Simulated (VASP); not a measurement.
# HgTe (P3_121) in VASP: further runs

Runs on HgTe. Level: LDA. Tasks: single point.

All numbers are computed with VASP 6.6.1; they aren't measurements. Logs are shortened: lines on timing, memory, paths and dates and some standing lists are left out, and cuts for length are marked.

### 1 The cell of the first run

The structure is trigonal, space group P3_121 (No. 152). Conventional cell: a = 4.702 Å, b = 4.702 Å, c = 10.423 Å, α = 90.00°, β = 90.00°, γ = 120.00°. Hg (site symmetry 2) has 6 Te at 2.74 to 3.72 Å within 3.8 Å. Te (site symmetry 2) has 6 Hg at 2.74 to 3.72 Å within 3.8 Å.

### 2 Single point, LDA

Contents of INCAR:

```
PREC     = Accurate       # precision mode
ENCUT    = 500            # plane-wave cutoff, eV
EDIFF    = 1E-6           # SCF threshold, eV
ISMEAR   = -1             # smearing method
SIGMA    = 0.05           # smearing width, eV
LREAL    = False          # projectors in reciprocal space
LASPH    = True           # aspherical terms in the spheres
NELM     = 120            # most SCF steps
ALGO     = Normal         # electronic algorithm
ISIF     = 2              # what is computed and relaxed
LWAVE    = False          # write WAVECAR
LCHARG   = True           # write CHGCAR
LELF     = True           # ELF
LVHAR    = True         
NBANDS   = 36             # bands
GGA_COMPAT= False
```

Contents of KPOINTS:

```
Automatic mesh
0
Gamma
  5 5 2
```

Contents of POSCAR:

```
HgTe
1.0
    4.7019944000      0.0000000000      0.0000000000
   -2.3509972000      4.0720473000      0.0000000000
    0.0000000000      0.0000000000     10.4231900000
Hg Te
3 3
Direct
    0.3161400000      0.3161400000      0.0000000000
    0.0000000000      0.6838600000      0.6666666667
    0.6838600000      0.0000000000      0.3333333333
    0.4855700000      0.4855700000      0.5000000000
    0.0000000000      0.5144300000      0.1666666667
    0.5144300000      0.0000000000      0.8333333333
```

Potentials or basis: VASP PAW LDA potentials, release 64 (Hg, Te).

Launch:

```sh
cat potpaw_LDA.64/Hg/POTCAR potpaw_LDA.64/Te/POTCAR > POTCAR
mpirun -np 1 vasp_std > vasp.out
```

OUTCAR:

```text
PREC = Accurate
   ENCUT = 500
   EDIFF = 1E-6
   ISMEAR = -1
   LREAL = False
   LASPH = True
   NELM = 120
   ISIF = 2

 ion  position               nearest neighbor table
   1  0.316  0.316  0.000-   5 2.74   6 2.74   5 3.35   6 3.35   6 3.72   5 3.72
   2  0.000  0.684  0.667-   4 2.74   6 2.74   4 3.35   6 3.35   6 3.72   4 3.72
   3  0.684  0.000  0.333-   5 2.74   4 2.74   5 3.35   4 3.35   5 3.72   4 3.72
   4  0.486  0.486  0.500-   2 2.74   3 2.74   2 3.35   3 3.35   3 3.72   2 3.72
   5  0.000  0.514  0.167-   1 2.74   3 2.74   1 3.35   3 3.35   3 3.72   1 3.72
   6  0.514  0.000  0.833-   2 2.74   1 2.74   2 3.35   1 3.35   2 3.72   1 3.72

  LATTYP: Found a hexagonal cell.
 ALAT       =     4.7019944000
 C/A-ratio  =     2.2167593394

  Lattice vectors:

 A1 = (   4.7019944000,   0.0000000000,   0.0000000000)
 A2 = (  -2.3509972000,   4.0720473000,   0.0000000000)
 A3 = (   0.0000000000,   0.0000000000,  10.4231900000)

Analysis of symmetry for initial positions (statically):
=====================================================================
 Subroutine PRICEL returns:
 Original cell was already a primitive cell.

 Routine SETGRP: Setting up the symmetry group for a
 hexagonal supercell.

 Subroutine GETGRP returns: Found  6 space group operations
 (whereof  2 operations were pure point group operations)
 out of a pool of 24 trial point group operations.

The static configuration has the point symmetry C_2 .
 The point group associated with its full space group is D_3 .

Analysis of symmetry for dynamics (positions and initial velocities):
=====================================================================
 Subroutine PRICEL returns:
 Original cell was already a primitive cell.

 Routine SETGRP: Setting up the symmetry group for a
 hexagonal supercell.

 Subroutine GETGRP returns: Found  6 space group operations
 (whereof  2 operations were pure point group operations)
 out of a pool of 24 trial point group operations.

The dynamic configuration has the point symmetry C_2 .
 The point group associated with its full space group is D_3 .

 Subroutine INISYM returns: Found  6 space group operations
 (whereof  2 operations are pure point group operations),
 and found     1 'primitive' translations

[... 83 lines left out ...]
   LSORBIT =      F    spin-orbit coupling
   LASPH  =      T    aspherical Exc in radial PAW
   ENCUT  =  500.0 eV  36.75 Ry    6.06 a.u.   8.57  8.57 19.00*2*pi/ulx,y,z
   NELM   =    120;   NELMIN=  2; NELMDL= -5     # of ELM steps
   EDIFF  = 0.1E-05   stopping-criterion for ELM
   LREAL  =      F    real-space projection
   EDIFFG = 0.1E-04   stopping-criterion for IOM
   NSW    =      0    number of steps for IOM
   IBRION =     -1    ionic relax: 0-MD 1-quasi-New 2-CG
   NFREE  =      0    steps in history (QN), initial steepest desc. (CG)
   ISIF   =      2    stress and relaxation
   ISYM   =      2    0-nonsym 1-usesym 2-fastsym
   POTIM  = 0.5000    time-step for ionic-motion
   TEBEG  =    0.0;   TEEND  =   0.0 temperature during run
   PSTRESS=    0.0 pullay stress
   NELECT =      54.0000    total number of electrons
   NUPDOWN=      -1.0000    fix difference up-down
   EMIN   =  10.00;   EMAX   =-10.00  energy-range for DOS
   EFERMI =   0.00;   METHOD = LEGACY
   ISMEAR =    -1;   SIGMA  =   0.05  broadening in eV -4-tet -1-fermi 0-gaus
   EFERMI_NEDOS =   21; number of points for ismear=-14 and -15
   IALGO  =     38    algorithm
   IMIX   =      4    mixing-type and parameters
     AMIX     =   0.40;   BMIX     =  1.00
     AMIX_MAG =   1.60;   BMIX_MAG =  1.00
  volume/ion in A,a.u.               =      33.26       224.46
  Fermi-wavevector in a.u.,A,eV,Ry     =   1.058866  2.000966 15.254806  1.121197
  Thomas-Fermi vector in A             =   2.194191
   LORBIT       =      0    0 simple, 1 ext, 2 COOP (PROOUT), +10 PAW based schemes
   GGA     = CA    functional components
   LHFCALC =     F    Hartree Fock is set to
   AEXX    =    0.0000 exact exchange contribution
   IVDW    =     0    specifies the selected vdW correction
   LEPSILON=     F    determine dielectric tensor
   LRPA    =     F    only Hartree local field effects (RPA)
 non-spin polarized calculation
  energy-cutoff  :      500.00
  volume of cell :      199.57
 maximum number of plane-waves:      5094
 NGX is ok and might be reduce to    36
   NGX = 17   NGY = 17   NGZ = 39

 number of electron      54.0000000 magnetization

 Free energy of the ion-electron system (eV)
  ---------------------------------------------------
  ext. energy  EPLUGINS =         0.00000000
  ---------------------------------------------------
  free energy    TOTEN  =       -14.53845696 eV

  energy without entropy =      -14.53832523  energy(sigma->0) =      -14.53839110

 E-fermi :   3.1305     XC(G=0):  -9.3310

 val. band max:        2.8581819663   @ k =   0.0000   0.0000   0.5000
 cond. band min:       3.3960810707   @ k =   0.0000   0.0000   0.0000
 fundamental gap:      0.5378991045
 Fermi energy:         3.1304599085

 k-point     1 :       0.0000    0.0000    0.0000
  band No.  band energies     occupation
      1      -8.9441      2.00000
      2      -8.1231      2.00000
      3      -8.1231      2.00000
      4      -4.3618      2.00000
      5      -4.3618      2.00000
      6      -4.0970      2.00000
[... 379 lines left out ...]
     35       8.0910      0.00000
     36       9.1509      0.00000

------------------------ aborting loop because EDIFF is reached ----------------------------------------

  FORCE on cell =-STRESS in cart. coord.  units (eV):
  Direction    XX          YY          ZZ          XY          YZ          ZX
  --------------------------------------------------------------------------------------
  -------------------------------------------------------------------------------------
  Total       -4.2978922     -4.2978936     -4.6367583     -0.0000000      0.0000000      0.0000000
  in kB      -34.5040854    -34.5040973    -37.2245510     -0.0000000      0.0000000      0.0000000
  external PRESSURE =     -35.4109112 kB  Pullay stress =       0.0000000 kB

 VOLUME and BASIS-vectors are now :
 -----------------------------------------------------------------------------
  energy-cutoff  :      500.00
  volume of cell :      199.57
      direct lattice vectors                 reciprocal lattice vectors
     4.701994400  0.000000000  0.000000000     0.212675711  0.122788358  0.000000000
    -2.350997200  4.072047300  0.000000000     0.000000000  0.245576715  0.000000000
     0.000000000  0.000000000 10.423190000     0.000000000  0.000000000  0.095939919

 POSITION                                       TOTAL-FORCE (eV/Angst)
 -----------------------------------------------------------------------------------
      0.74324      1.28734      0.00000         0.010309      0.017856      0.000000
     -1.60775      2.78471      6.94879         0.010309     -0.017856      0.000000
      3.21551      0.00000      3.47440        -0.020618     -0.000000      0.000000
      1.14157      1.97726      5.21159         0.092258      0.159795     -0.000000
     -1.20942      2.09478      1.73720         0.092258     -0.159795      0.000000
      2.41885      0.00000      8.68599        -0.184516     -0.000000      0.000000
 -----------------------------------------------------------------------------------
    total drift:                                0.000006      0.000007      0.000000

  FREE ENERGIE OF THE ION-ELECTRON SYSTEM (eV)
  ---------------------------------------------------
  free  energy   TOTEN  =       -14.5384569620 eV

  energy  without entropy=      -14.5383252306  energy(sigma->0) =      -14.53839110
```

OSZICAR:

```text
N       E                     dE             d eps       ncg     rms          rms(c)
DAV:   1     0.338374014031E+03    0.33837E+03   -0.22811E+04   720   0.126E+03
DAV:   2     0.566847200216E+01   -0.33271E+03   -0.32034E+03   764   0.294E+02
DAV:   3    -0.149663280349E+02   -0.20635E+02   -0.20448E+02   836   0.711E+01
DAV:   4    -0.153010671488E+02   -0.33474E+00   -0.33423E+00   860   0.782E+00
DAV:   5    -0.153049234016E+02   -0.38563E-02   -0.38562E-02   800   0.930E-01    0.112E+01
DAV:   6    -0.145868516650E+02    0.71807E+00   -0.18058E+00   760   0.109E+01    0.903E+00
DAV:   7    -0.145492548248E+02    0.37597E-01   -0.45077E-01   788   0.283E+00    0.315E+00
DAV:   8    -0.145395001671E+02    0.97547E-02   -0.49525E-02   760   0.169E+00    0.808E-01
DAV:   9    -0.145386273779E+02    0.87279E-03   -0.62596E-03   776   0.592E-01    0.210E-01
DAV:  10    -0.145384614615E+02    0.16592E-03   -0.53343E-04   768   0.195E-01    0.954E-02
DAV:  11    -0.145384710993E+02   -0.96378E-05   -0.38695E-04   792   0.122E-01    0.693E-02
DAV:  12    -0.145384573574E+02    0.13742E-04   -0.56205E-05   752   0.504E-02    0.470E-02
DAV:  13    -0.145384584507E+02   -0.10933E-05   -0.22903E-06   660   0.768E-03    0.609E-02
DAV:  14    -0.145384578209E+02    0.62987E-06   -0.17689E-05   760   0.278E-02    0.453E-02
DAV:  15    -0.145384569620E+02    0.85886E-06   -0.20964E-06   520   0.865E-03
   1 F= -.14538457E+02 E0= -.14538391E+02  d E =-.131731E-03
```

It took 59 s on 1 thread of Intel Xeon 8481C, shared host; peak memory 0.26 GiB.

Results:

```yaml
Free_energy: -14.5385 eV
Pressure: -3.5 GPa
Largest_force: 0.185 eV/Å
Band_gap_on_the_k_mesh: 0.54 eV (least direct gap 0.70 eV)
```

Forces in eV/Å, atoms in the order of the input:
```
Hg   0.010  0.018  0.000
Hg   0.010 -0.018  0.000
Hg  -0.021  0.000  0.000
Te   0.092  0.160  0.000
Te   0.092 -0.160  0.000
Te  -0.185  0.000  0.000
```

Caveat: the cell stands under tension; spin-orbit coupling is left out, which moves the levels of the heavy elements.

### 3 Single point, LDA

This run uses another cell than the first one, of 31.96 Å³/atom.

Contents of INCAR:

```
PREC = Accurate
ENCUT = 500
EDIFF = 1E-6
ISMEAR = -1
SIGMA = 0.05
LREAL = False
LASPH = True
NELM = 120
ALGO = Normal
ISIF = 2
LWAVE = False
LCHARG = False
GGA = CA
NBANDS = 36
GGA_COMPAT = False
```

Contents of KPOINTS:

```
regular mesh
0
Gamma
  5 5 2
```

Changes to POSCAR since step 2:

```diff
@@ -2,4 +2,4 @@
 1.0
-    4.7019944000      0.0000000000      0.0000000000
-   -2.3509972000      4.0720473000      0.0000000000
+    4.6088856000      0.0000000000      0.0000000000
+   -2.3044428000      3.9914127000      0.0000000000
     0.0000000000      0.0000000000     10.4231900000
```

Potentials or basis: VASP PAW LDA potentials, release 64 (Hg, Te).

Launch:

```sh
cat potpaw_LDA.64/Hg/POTCAR potpaw_LDA.64/Te/POTCAR > POTCAR
mpirun -np 1 vasp_std > vasp.out
```

OUTCAR:

```text
PREC = Accurate
   ENCUT = 500
   EDIFF = 1E-6
   ISMEAR = -1
   LREAL = False
   LASPH = True
   NELM = 120
   ISIF = 2
   GGA = CA

 ion  position               nearest neighbor table
   1  0.316  0.316  0.000-   5 2.70   6 2.70   5 3.30   6 3.30   6 3.66   5 3.66
   2  0.000  0.684  0.667-   4 2.70   6 2.70   4 3.30   6 3.30   6 3.66   4 3.66
   3  0.684  0.000  0.333-   5 2.70   4 2.70   5 3.30   4 3.30   5 3.66   4 3.66
   4  0.486  0.486  0.500-   2 2.70   3 2.70   2 3.30   3 3.30   3 3.66   2 3.66
   5  0.000  0.514  0.167-   1 2.70   3 2.70   1 3.30   3 3.30   3 3.66   1 3.66
   6  0.514  0.000  0.833-   2 2.70   1 2.70   2 3.30   1 3.30   2 3.66   1 3.66

  LATTYP: Found a hexagonal cell.
 ALAT       =     4.6088856000
 C/A-ratio  =     2.2615423564

  Lattice vectors:

 A1 = (   4.6088856000,   0.0000000000,   0.0000000000)
 A2 = (  -2.3044428000,   3.9914127000,   0.0000000000)
 A3 = (   0.0000000000,   0.0000000000,  10.4231900000)

Analysis of symmetry for initial positions (statically):
=====================================================================
 Subroutine PRICEL returns:
 Original cell was already a primitive cell.

 Routine SETGRP: Setting up the symmetry group for a
 hexagonal supercell.

 Subroutine GETGRP returns: Found  6 space group operations
 (whereof  2 operations were pure point group operations)
 out of a pool of 24 trial point group operations.

The static configuration has the point symmetry C_2 .
 The point group associated with its full space group is D_3 .

Analysis of symmetry for dynamics (positions and initial velocities):
=====================================================================
 Subroutine PRICEL returns:
 Original cell was already a primitive cell.

 Routine SETGRP: Setting up the symmetry group for a
 hexagonal supercell.

[... 116 lines left out ...]
   IMIX   =      4    mixing-type and parameters
     AMIX     =   0.40;   BMIX     =  1.00
     AMIX_MAG =   1.60;   BMIX_MAG =  1.00
  volume/ion in A,a.u.               =      31.96       215.66
  Fermi-wavevector in a.u.,A,eV,Ry     =   1.073079  2.027825 15.667088  1.151498
  Thomas-Fermi vector in A             =   2.208868
   LORBIT       =      0    0 simple, 1 ext, 2 COOP (PROOUT), +10 PAW based schemes
   GGA     = CA    functional components
   LHFCALC =     F    Hartree Fock is set to
   AEXX    =    0.0000 exact exchange contribution
   IVDW    =     0    specifies the selected vdW correction
   LEPSILON=     F    determine dielectric tensor
   LRPA    =     F    only Hartree local field effects (RPA)
 non-spin polarized calculation
  energy-cutoff  :      500.00
  volume of cell :      191.74
 maximum number of plane-waves:      4917
 NGX is ok and might be reduce to    36
   NGX = 17   NGY = 17   NGZ = 39

 number of electron      53.9999999 magnetization

 Free energy of the ion-electron system (eV)
  ---------------------------------------------------
  ext. energy  EPLUGINS =         0.00000000
  ---------------------------------------------------
  free energy    TOTEN  =       -14.67256438 eV

  energy without entropy =      -14.67246894  energy(sigma->0) =      -14.67251666

 E-fermi :   3.5621     XC(G=0):  -9.5106

 val. band max:        3.2723169535   @ k =   0.0000   0.0000   0.5000
 cond. band min:       3.8504918987   @ k =   0.0000   0.0000   0.0000
 fundamental gap:      0.5781749452
 Fermi energy:         3.5621139832

 k-point     1 :       0.0000    0.0000    0.0000
  band No.  band energies     occupation
      1      -8.7865      2.00000
      2      -7.9160      2.00000
      3      -7.9160      2.00000
      4      -4.1405      2.00000
      5      -4.1405      2.00000
      6      -3.8659      2.00000
[... 379 lines left out ...]
     35       8.5177      0.00000
     36       9.7204      0.00000

------------------------ aborting loop because EDIFF is reached ----------------------------------------

  FORCE on cell =-STRESS in cart. coord.  units (eV):
  Direction    XX          YY          ZZ          XY          YZ          ZX
  --------------------------------------------------------------------------------------
  -------------------------------------------------------------------------------------
  Total       -2.4556258     -2.4556267     -2.9484081      0.0000000     -0.0000000      0.0000000
  in kB      -20.5186866    -20.5186937    -24.6362706      0.0000000     -0.0000000      0.0000000
  external PRESSURE =     -21.8912170 kB  Pullay stress =       0.0000000 kB

 VOLUME and BASIS-vectors are now :
 -----------------------------------------------------------------------------
  energy-cutoff  :      500.00
  volume of cell :      191.74
      direct lattice vectors                 reciprocal lattice vectors
     4.608885600  0.000000000  0.000000000     0.216972190  0.125268930  0.000000000
    -2.304442800  3.991412700  0.000000000     0.000000000  0.250537861  0.000000000
     0.000000000  0.000000000 10.423190000     0.000000000  0.000000000  0.095939919

 POSITION                                       TOTAL-FORCE (eV/Angst)
 -----------------------------------------------------------------------------------
      0.72853      1.26185      0.00000         0.022911      0.039682     -0.000000
     -1.57592      2.72957      6.94879         0.022911     -0.039682      0.000000
      3.15183      0.00000      3.47440        -0.045821      0.000000     -0.000000
      1.11897      1.93811      5.21159        -0.034688     -0.060082     -0.000000
     -1.18547      2.05330      1.73720        -0.034688      0.060082     -0.000000
      2.37095      0.00000      8.68599         0.069377     -0.000000     -0.000000
 -----------------------------------------------------------------------------------
    total drift:                                0.000000     -0.000004     -0.000000

  FREE ENERGIE OF THE ION-ELECTRON SYSTEM (eV)
  ---------------------------------------------------
  free  energy   TOTEN  =       -14.6725643779 eV

  energy  without entropy=      -14.6724689353  energy(sigma->0) =      -14.67251666
```

OSZICAR:

```text
N       E                     dE             d eps       ncg     rms          rms(c)
DAV:   1     0.346903306093E+03    0.34690E+03   -0.23242E+04   720   0.127E+03
DAV:   2     0.587680166968E+01   -0.34103E+03   -0.32821E+03   776   0.297E+02
DAV:   3    -0.151261030382E+02   -0.21003E+02   -0.20829E+02   844   0.724E+01
DAV:   4    -0.154533232033E+02   -0.32722E+00   -0.32683E+00   836   0.789E+00
DAV:   5    -0.154565195870E+02   -0.31964E-02   -0.31963E-02   820   0.883E-01    0.121E+01
DAV:   6    -0.147212724873E+02    0.73525E+00   -0.18456E+00   748   0.113E+01    0.968E+00
DAV:   7    -0.146832624562E+02    0.38010E-01   -0.49972E-01   776   0.303E+00    0.313E+00
DAV:   8    -0.146734517516E+02    0.98107E-02   -0.58095E-02   764   0.186E+00    0.918E-01
DAV:   9    -0.146727829672E+02    0.66878E-03   -0.65326E-03   780   0.620E-01    0.236E-01
DAV:  10    -0.146725712800E+02    0.21169E-03   -0.62819E-04   760   0.214E-01    0.883E-02
DAV:  11    -0.146725789273E+02   -0.76474E-05   -0.43225E-04   776   0.135E-01    0.734E-02
DAV:  12    -0.146725649127E+02    0.14015E-04   -0.59099E-05   748   0.574E-02    0.453E-02
DAV:  13    -0.146725683214E+02   -0.34086E-05   -0.46639E-05   760   0.391E-02    0.853E-02
DAV:  14    -0.146725644683E+02    0.38530E-05   -0.12287E-05   740   0.253E-02    0.293E-02
DAV:  15    -0.146725643779E+02    0.90424E-07   -0.15961E-06   492   0.449E-03
   1 F= -.14672564E+02 E0= -.14672517E+02  d E =-.954426E-04
```

Wall time 66 s (1 thread of Intel Xeon 8481C, shared host); peak memory 0.27 GiB.

What came out:

```yaml
Free_energy: -14.6726 eV
Pressure: -2.2 GPa
Largest_force: 0.069 eV/Å
Band_gap_on_the_k_mesh: 0.58 eV (least direct gap 0.75 eV)
```

Forces on the atoms (eV/Å):
```
Hg   0.023  0.040  0.000
Hg   0.023 -0.040  0.000
Hg  -0.046  0.000  0.000
Te  -0.035 -0.060  0.000
Te  -0.035  0.060  0.000
Te   0.069  0.000  0.000
```

Stress tensor (GPa, compression positive):
```
-2.05  0.00  0.00
 0.00 -2.05  0.00
 0.00  0.00 -2.46
```

Caveat: spin-orbit coupling is left out, which moves the levels of the heavy elements.
